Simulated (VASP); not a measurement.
# CsPbCl3 in VASP: further runs, part 2 of 2

VASP 6.6.1. Earlier steps stand in the parts before.

### Step 5. Single point, B3LYP

This run uses another cell than the first one, of 35.22 Å³/atom, 0.980 times its volume.

Input file POSCAR:

```
CsPbCl3
1.0
    5.6050000000      0.0000000000      0.0000000000
    0.0000000000      5.6050000000      0.0000000000
    0.0000000000      0.0000000000      5.6050000000
Pb Cs Cl
1 1 3
Direct
    0.5000000000      0.5000000000      0.5000000000
    0.0000000000      0.0000000000      0.0000000000
    0.5000000000      0.0000000000      0.5000000000
    0.0000000000      0.5000000000      0.5000000000
    0.5000000000      0.5000000000      0.0000000000
```

Input file INCAR.step1:

```
SYSTEM = CsPbCl3
ALGO = Normal
EDIFF = 1E-5
ENCUT = 520
GGA = PE
ISIF = 2
ISMEAR = -1
LASPH = .TRUE.
LREAL = .FALSE.
LWAVE = .TRUE.
NBANDS = 30
NELM = 60
PREC = Accurate
SIGMA = 0.05
```

Input file INCAR.step2:

```
SYSTEM = CsPbCl3
AEXX = 0.2
AGGAC = 0.81
AGGAX = 0.72
ALDAC = 0.19
ALGO = Normal
EDIFF = 1E-6
ENCUT = 520
GGA = B3
ISIF = 2
ISMEAR = -1
ISTART = 1
LASPH = .TRUE.
LCHARG = .TRUE.
LELF = .TRUE.
LHFCALC = .TRUE.
LREAL = .FALSE.
LVHAR = .TRUE.
LWAVE = .FALSE.
NBANDS = 30
NELM = 60
PREC = Accurate
PRECFOCK = Fast
SIGMA = 0.05
```

Input file KPOINTS:

```
k-points
0
G
  3 3 3
  0 0 0
```

Potentials or basis: VASP PAW PBE potentials, release 64 (Pb_d, Cs_sv, Cl).

Run with:

```bash
cat potpaw_PBE.64/Pb_d/POTCAR potpaw_PBE.64/Cs_sv/POTCAR potpaw_PBE.64/Cl/POTCAR > POTCAR
cp INCAR.step1 INCAR
mpirun -np 1 vasp_std > vasp.out
cp INCAR.step2 INCAR
mpirun -np 1 vasp_std > vasp.out
```

OUTCAR:

```text
SYSTEM = CsPbCl3
   AEXX = 0.2
   EDIFF = 1E-6
   ENCUT = 520
   GGA = B3
   ISIF = 2
   ISMEAR = -1
   ISTART = 1
   LASPH = .TRUE.
   LHFCALC = .TRUE.
   LREAL = .FALSE.
   NELM = 60
   PREC = Accurate
   PRECFOCK = Fast

 ion  position               nearest neighbor table
   1  0.500  0.500  0.500-   3 2.80   4 2.80   5 2.80   5 2.80   3 2.80   4 2.80
   2  0.000  0.000  0.000-
   3  0.500  0.000  0.500-   1 2.80   1 2.80
   4  0.000  0.500  0.500-   1 2.80   1 2.80
   5  0.500  0.500  0.000-   1 2.80   1 2.80

  LATTYP: Found a simple cubic cell.
 ALAT       =     5.6050000000

  Lattice vectors:

 A1 = (   5.6050000000,   0.0000000000,   0.0000000000)
 A2 = (   0.0000000000,   5.6050000000,   0.0000000000)
 A3 = (   0.0000000000,   0.0000000000,   5.6050000000)

Analysis of symmetry for initial positions (statically):
=====================================================================
 Subroutine PRICEL returns:
 Original cell was already a primitive cell.

 Routine SETGRP: Setting up the symmetry group for a
 simple cubic supercell.

 Subroutine GETGRP returns: Found 48 space group operations
 (whereof 48 operations were pure point group operations)
 out of a pool of 48 trial point group operations.

The static configuration has the point symmetry O_h .

Analysis of symmetry for dynamics (positions and initial velocities):
=====================================================================
 Subroutine PRICEL returns:
 Original cell was already a primitive cell.

 Routine SETGRP: Setting up the symmetry group for a
 simple cubic supercell.

 Subroutine GETGRP returns: Found 48 space group operations
 (whereof 48 operations were pure point group operations)
 out of a pool of 48 trial point group operations.

The dynamic configuration has the point symmetry O_h .

 Subroutine INISYM returns: Found 48 space group operations
 (whereof 48 operations are pure point group operations),
 and found     1 'primitive' translations

----------------------------------------------------------------------------------------

                                     Primitive cell

  volume of cell :     176.0868

  direct lattice vectors                    reciprocal lattice vectors
     5.605000000  0.000000000  0.000000000     0.178412132  0.000000000  0.000000000
     0.000000000  5.605000000  0.000000000     0.000000000  0.178412132  0.000000000
     0.000000000  0.000000000  5.605000000     0.000000000  0.000000000  0.178412132

  length of vectors
     5.605000000  5.605000000  5.605000000     0.178412132  0.178412132  0.178412132

  position of ions in fractional coordinates (direct lattice)
     0.500000000  0.500000000  0.500000000
     0.000000000  0.000000000  0.000000000
     0.500000000  0.000000000  0.500000000
     0.000000000  0.500000000  0.500000000
     0.500000000  0.500000000  0.000000000

  ion indices of the primitive-cell ions
   primitive index   ion index
                 1           1
                 2           2
                 3           3
[... 27 lines left out ...]
 Found      4 irreducible k-points:

 Following reciprocal coordinates:
            Coordinates               Weight
  0.000000  0.000000  0.000000      1.000000
  0.333333  0.000000  0.000000      6.000000
  0.333333  0.333333  0.000000     12.000000
  0.333333  0.333333  0.333333      8.000000
   k-points           NKPTS =      4   k-points in BZ     NKDIM =     27   number of bands    NBANDS=     30
   number of dos      NEDOS =    301   number of ions     NIONS =      5
   total plane-waves  NPLWV =  74088
   dimension x,y,z NGX =    42 NGY =   42 NGZ =   42
   dimension x,y,z NGXF=    84 NGYF=   84 NGZF=   84
   ions per type =               1   1   3
   NGX,Y,Z   is equivalent  to a cutoff of  12.46, 12.46, 12.46 a.u.
   NGXF,Y,Z  is equivalent  to a cutoff of  24.91, 24.91, 24.91 a.u.
 SYSTEM =  CsPbCl3
   PREC   = accura    normal or accurate (medium, high low for compatibility)
   ISTART =      1    job   : 0-new  1-cont  2-samecut
   ICHARG =      0    charge: 1-file 2-atom 10-const
   ISPIN  =      1    spin polarized calculation?
   LNONCOLLINEAR =      F non collinear calculations
   LSORBIT =      F    spin-orbit coupling
   LASPH  =      T    aspherical Exc in radial PAW
   ENCUT  =  520.0 eV  38.22 Ry    6.18 a.u.  10.42 10.42 10.42*2*pi/ulx,y,z
   NELM   =     60;   NELMIN=  2; NELMDL=  0     # of ELM steps
   EDIFF  = 0.1E-05   stopping-criterion for ELM
   LREAL  =      F    real-space projection
   EDIFFG = 0.1E-04   stopping-criterion for IOM
   NSW    =      0    number of steps for IOM
   IBRION =     -1    ionic relax: 0-MD 1-quasi-New 2-CG
   NFREE  =      0    steps in history (QN), initial steepest desc. (CG)
   ISIF   =      2    stress and relaxation
   ISYM   =      3    0-nonsym 1-usesym 2-fastsym
   POTIM  = 0.5000    time-step for ionic-motion
   TEBEG  =    0.0;   TEEND  =   0.0 temperature during run
   PSTRESS=    0.0 pullay stress
   NELECT =      44.0000    total number of electrons
   NUPDOWN=      -1.0000    fix difference up-down
   EMIN   =  10.00;   EMAX   =-10.00  energy-range for DOS
   EFERMI =   0.00;   METHOD = LEGACY
   ISMEAR =    -1;   SIGMA  =   0.05  broadening in eV -4-tet -1-fermi 0-gaus
   EFERMI_NEDOS =   21; number of points for ismear=-14 and -15
   IALGO  =     38    algorithm
   IMIX   =      1    mixing-type and parameters
     AMIX     =   0.40;   BMIX     =  1.00
     AMIX_MAG =   1.60;   BMIX_MAG =  1.00
  volume/ion in A,a.u.               =      35.22       237.66
  Fermi-wavevector in a.u.,A,eV,Ry     =   1.031138  1.948568 14.466333  1.063245
  Thomas-Fermi vector in A             =   2.165271
   LORBIT       =      0    0 simple, 1 ext, 2 COOP (PROOUT), +10 PAW based schemes
   GGA     = B3    functional components
   LHFCALC =     T    Hartree Fock is set to
   PRECFOCK=fast      Normal, Fast or Accurate (Low or Medium for compatibility)
   ENCUT4O =  -1.0   cutoff for four orbital integrals eV
   NKREDX  =     1    reduce k-point grid by
   NKREDY  =     1    reduce k-point grid by
   NKREDZ  =     1    reduce k-point grid by
   AEXX    =    0.2000 exact exchange contribution
   HFSCREEN=    0.0000 screening length (either q_TF or 0.3 A-1)
   HFSCREENC=   0.0000 screening length for correlation (either q_TF or 0.3 A-1)
   ENCUTFOCK=  -1.0 apply spherical cutoff to Coloumb kernel
   IVDW    =     0    specifies the selected vdW correction
   LEPSILON=     F    determine dielectric tensor
   LRPA    =     F    only Hartree local field effects (RPA)
 non-spin polarized calculation
  energy-cutoff  :      520.00
  volume of cell :      176.09
 maximum number of plane-waves:      4759
 NGX is ok and might be reduce to    42
  NGX = 24; NGY = 24; NGZ = 24

 number of electron      44.0000004 magnetization

 Free energy of the ion-electron system (eV)
  ---------------------------------------------------
  ext. energy  EPLUGINS =         0.00000000
  ---------------------------------------------------
  free energy    TOTEN  =       -20.53384851 eV

  energy without entropy =      -20.53384851  energy(sigma->0) =      -20.53384851

 E-fermi :   1.1236     XC(G=0):  -6.3704

 val. band max:       -0.0709104458   @ k =   0.3333   0.3333   0.3333
 cond. band min:       5.4429188040   @ k =   0.3333   0.3333   0.3333
 fundamental gap:      5.5138292498
 Fermi energy:         1.1235808581

 k-point     1 :       0.0000    0.0000    0.0000
  band No.  band energies     occupation
      1     -21.4809      2.00000
      2     -16.8812      2.00000
      3     -16.8812      2.00000
      4     -16.5788      2.00000
      5     -16.5788      2.00000
      6     -16.5788      2.00000
[... 121 lines left out ...]
     29       8.6247      0.00000
     30       8.9122      0.00000

------------------------ aborting loop because EDIFF is reached ----------------------------------------

  FORCE on cell =-STRESS in cart. coord.  units (eV):
  Direction    XX          YY          ZZ          XY          YZ          ZX
  --------------------------------------------------------------------------------------
  -------------------------------------------------------------------------------------
  Total        2.4302185      2.4302185      2.4302185     -0.0000000     -0.0000000      0.0000000
  in kB       22.1120523     22.1120523     22.1120523     -0.0000000     -0.0000000      0.0000000
  external PRESSURE =      22.1120523 kB  Pullay stress =       0.0000000 kB

 VOLUME and BASIS-vectors are now :
 -----------------------------------------------------------------------------
  energy-cutoff  :      520.00
  volume of cell :      176.09
      direct lattice vectors                 reciprocal lattice vectors
     5.605000000  0.000000000  0.000000000     0.178412132  0.000000000  0.000000000
     0.000000000  5.605000000  0.000000000     0.000000000  0.178412132  0.000000000
     0.000000000  0.000000000  5.605000000     0.000000000  0.000000000  0.178412132

 POSITION                                       TOTAL-FORCE (eV/Angst)
 -----------------------------------------------------------------------------------
      2.80250      2.80250      2.80250         0.000000      0.000000      0.000000
      0.00000      0.00000      0.00000         0.000000      0.000000      0.000000
      2.80250      0.00000      2.80250         0.000000      0.000000      0.000000
      0.00000      2.80250      2.80250         0.000000      0.000000      0.000000
      2.80250      2.80250      0.00000         0.000000      0.000000      0.000000
 -----------------------------------------------------------------------------------
    total drift:                               -0.000001      0.000000      0.000003

  FREE ENERGIE OF THE ION-ELECTRON SYSTEM (eV)
  ---------------------------------------------------
  free  energy   TOTEN  =       -20.5338485130 eV

  energy  without entropy=      -20.5338485130  energy(sigma->0) =      -20.53384851
```

It took 16 min on 1 thread of AMD EPYC 7R13, shared host; peak memory 0.25 GiB.

What came out:

| Quantity | Value |
| --- | --- |
| Free energy | -20.5338 eV |
| Pressure | 2.2 GPa |
| Band gap on the k mesh | 5.51 eV, direct |

Caveat: the PAW data sets were made with another functional, which shifts forces and pressure a little; spin-orbit coupling is left out, which moves the levels of the heavy elements.

### Step 6. Overview

```csv
level,cell,k mesh,grid for exact exchange (PRECFOCK),gap on the mesh (eV),pressure (GPa)
PBE,"a = 5.642 Å, 5 atoms",5 × 5 × 5,-,3.01,1.1
PBE,"a = 5.679 Å, 5 atoms",5 × 5 × 5,-,3.05,0.6
PBE,"a = 5.605 Å, 5 atoms",5 × 5 × 5,-,2.94,1.7
B3LYP,"a = 5.605 Å, 5 atoms",3 × 3 × 3,Fast,5.51,2.2
```

Alike in all rows: task single point; potentials or basis VASP PAW PBE potentials, release 64 (Pb_d, Cs_sv, Cl); no spin polarisation; cutoff (eV) 520; smearing fermi-dirac 0.05 eV.

Caveats: spin-orbit coupling is left out, which moves the levels of the heavy elements; the PAW data sets were made with another functional, which shifts forces and pressure a little (some runs).

Absolute energies hang on the potentials; compare differences alone.
